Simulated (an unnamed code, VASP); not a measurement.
**One calculation of Sn25S23, two programs**

```
CELL_PARAMETERS angstrom
0.00000 11.83134 0.00000
-6.17600 5.91567 8.24118
6.17600 5.91567 8.24118
ATOMIC_POSITIONS crystal
Sn 0.92023 0.85417 0.52083
Sn 0.18720 0.93942 0.93981
Sn 0.69143 0.43519 0.43558
Sn 0.43868 0.69054 0.68446
Sn 0.18720 0.27314 0.60608
Sn 0.94306 0.52304 0.85196
Sn 0.69143 0.76892 0.10186
Sn 0.19563 0.59810 0.26476
Sn 0.43868 0.01780 0.35720
Sn 0.68349 0.11024 0.77690
Sn 0.44091 0.35417 0.02083
Sn 0.94306 0.18530 0.18970
Sn 0.81006 0.72648 0.39315
Sn 0.05368 0.81870 0.82009
Sn 0.56313 0.30737 0.31164
Sn 0.31747 0.55491 0.55630
Sn 0.05368 0.15343 0.48537
Sn 0.80714 0.40097 0.73003
Sn 0.56313 0.64497 0.97403
Sn 0.06429 0.47525 0.14192
Sn 0.31747 0.88963 0.22157
Sn 0.55469 0.98185 0.64852
Sn 0.30646 0.23308 0.89975
Sn 0.80714 0.06336 0.06763
Sn 0.17888 0.85417 0.52083
S 0.41797 0.93366 0.92470
S 0.90133 0.45030 0.44134
S 0.65979 0.68173 0.69327
S 0.41797 0.25803 0.60033
S 0.16278 0.51448 0.86052
S 0.90133 0.77467 0.11697
S 0.40733 0.60681 0.27347
S 0.65979 0.02661 0.34839
S 0.91261 0.10153 0.76819
S 0.65901 0.35417 0.02083
S 0.16278 0.19385 0.18115
S 0.58011 0.73517 0.40184
S 0.84261 0.80575 0.81521
S 0.33828 0.31913 0.31016
S 0.08857 0.55979 0.56925
S 0.84261 0.14854 0.47242
S 0.59258 0.38920 0.73150
S 0.33828 0.64350 0.98580
S 0.83646 0.48409 0.15076
S 0.08857 0.90258 0.22646
S 0.34211 0.97316 0.63983
S 0.09631 0.22424 0.89091
S 0.59258 0.06484 0.05587
```

Alike in both runs: functional PBE; k mesh 2 × 2 × 2; occupations gaussian, width 0.02 eV; no spin polarisation.

The unnamed code relaxed the structure, and its values are those at the end. VASP's run is a single point on that final structure, the one shown.

|  | VASP | unnamed code |
| --- | --- | --- |
| version | VASP 6.6.1 | unnamed code |
| potentials or method | VASP PAW PBE potentials, release 64 (Sn_d, S) | scalar-relativistic, plane waves, PAW |
| plane-wave cutoff (eV) | 520 | 420 |
| valence electrons in the cell | 488 | 488 |

```csv
,VASP,unnamed code,unnamed code less VASP
gap on the k mesh at the Fermi level (eV),0.04,0.04,-0.001
least direct gap on the mesh (eV),0.06,0.06,+0.004
rms of the force components (eV/Å),0.004,0.003,-0.0011
```

Cost of the runs:

- unnamed code: 273 s of wall time on 4 threads of an Intel Xeon at 2.8 GHz (Skylake/Cascade Lake), started by `dft run input.yaml --threads 4 --pin off --max-ram 10240MiB --backend cpu --events-out ev --progress --plain --runs-dir out`.

Each run was timed once on a host shared with other jobs, which can slow it. The unnamed code's time covers its whole relaxation, of 9 steps. The unnamed code was a development build.
